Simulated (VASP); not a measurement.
Wanted: the native input for a VASP 6.6.1 run.

```
Task                   : single point
Functional             : LDA
Potentials or basis    : VASP PAW LDA potentials, release 64 (Ni)
Cutoff                 : 520 eV
k mesh                 : 24 × 24 × 24
Occupations            : gaussian, width 0.15 eV
Spin                   : no spin polarisation
Dipole correction      : no
Further INCAR settings : ALGO = Fast; EDIFF = 1e-06; NBANDS = 11
```

The structure of Ni lies in POSCAR:

```
Ni
1.0
    0.0000000000      1.7119891795      1.7119891795
    1.7119891795      0.0000000000      1.7119891795
    1.7119891795      1.7119891795      0.0000000000
Ni
1
Direct
    0.0000000000      0.0000000000      0.0000000000
```

One way to write it, as run:

INCAR

```
SYSTEM = Ni
PREC = Accurate
ENCUT = 520
EDIFF = 1E-6
ISMEAR = 0
SIGMA = 0.15
LREAL = .FALSE.
LASPH = .TRUE.
NELM = 100
ALGO = Fast
ISIF = 2
LWAVE = .FALSE.
LCHARG = .FALSE.
GGA = CA
NBANDS = 11
```

KPOINTS

```
regular mesh
0
G
  24 24 24
  0 0 0
```

Potentials or basis: VASP PAW LDA potentials, release 64 (Ni).

The run is started by

```console
$ cat potpaw_LDA.64/Ni/POTCAR > POTCAR
$ mpirun -np 1 vasp_std > vasp.out
```

It gave:

| Item | Value |
| --- | --- |
| Pressure | -1.4 GPa |
| Band gap on the k mesh | zero (band 5 reaches 10.28 eV, above the bottom of band 6 at 9.20 eV) |

Caveat: the run has no spin polarisation.

It took 37 s on 1 thread of Intel(R) Xeon(R) Platinum 8259CL CPU @ 2.50GHz (Skylake/Cascade Lake), on a shared host, peak memory 0.15 GiB.
